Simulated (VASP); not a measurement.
**Na3TeH: single point with LDA**

Crystal: Na3TeH.

```
Na Te H
1.0
     4.61175    0.00000    0.00000
     0.00000    4.61175    0.00000
     0.00000    0.00000    4.61175
Na Te H
3 1 1
Direct
  0.50000 0.00000 0.50000
  0.00000 0.50000 0.50000
  0.50000 0.50000 0.00000
  0.00000 0.00000 0.00000
  0.50000 0.50000 0.50000
```

| Item | Value |
| --- | --- |
| Program | VASP 6.6.1 |
| Task | single point |
| Functional | LDA |
| Potentials or basis | VASP PAW LDA potentials, release 64 (Na_pv, Te, H) |
| Cutoff | 520 eV |
| k mesh | 6 × 6 × 6 |
| Occupations | gaussian, width 0.02 eV |
| Spin | no spin polarisation |
| Dipole correction | no |
| Further INCAR settings | ALGO = Normal; EDIFF = 1e-07; NBANDS = 22 |

The pressure is 0.0 GPa and the band gap on the k mesh is 2.72 eV (least direct gap 2.94 eV).

Levels at points of the mesh, in eV from the valence-band top:
```
           k point  band 10  band 11  band 12  band 13  band 14  band 15  band 16  band 17  band 18  band 19
(0.00, 0.00, 0.00)    -9.66    -2.63    -0.46    -0.46    -0.46     4.07     4.07     4.64     7.01     7.01
(0.50, 0.00, 0.00)    -9.40    -3.53    -0.60    -0.21    -0.21     2.73     4.76     4.97     4.97     8.21
(0.50, 0.50, 0.00)    -9.21    -2.30    -2.08    -2.08     0.00     4.60     5.16     6.03     6.03     6.39
(0.50, 0.50, 0.50)    -9.07    -1.88    -1.57    -1.57    -1.57     2.72     2.72     2.72     9.64     9.64
```

Wall time 24 s on 1 thread of Intel Xeon 8481C (shared host), peak memory 0.19 GiB.

Caveat: spin-orbit coupling is left out, which moves the levels of the heavy elements. A k mesh can miss the band edges.
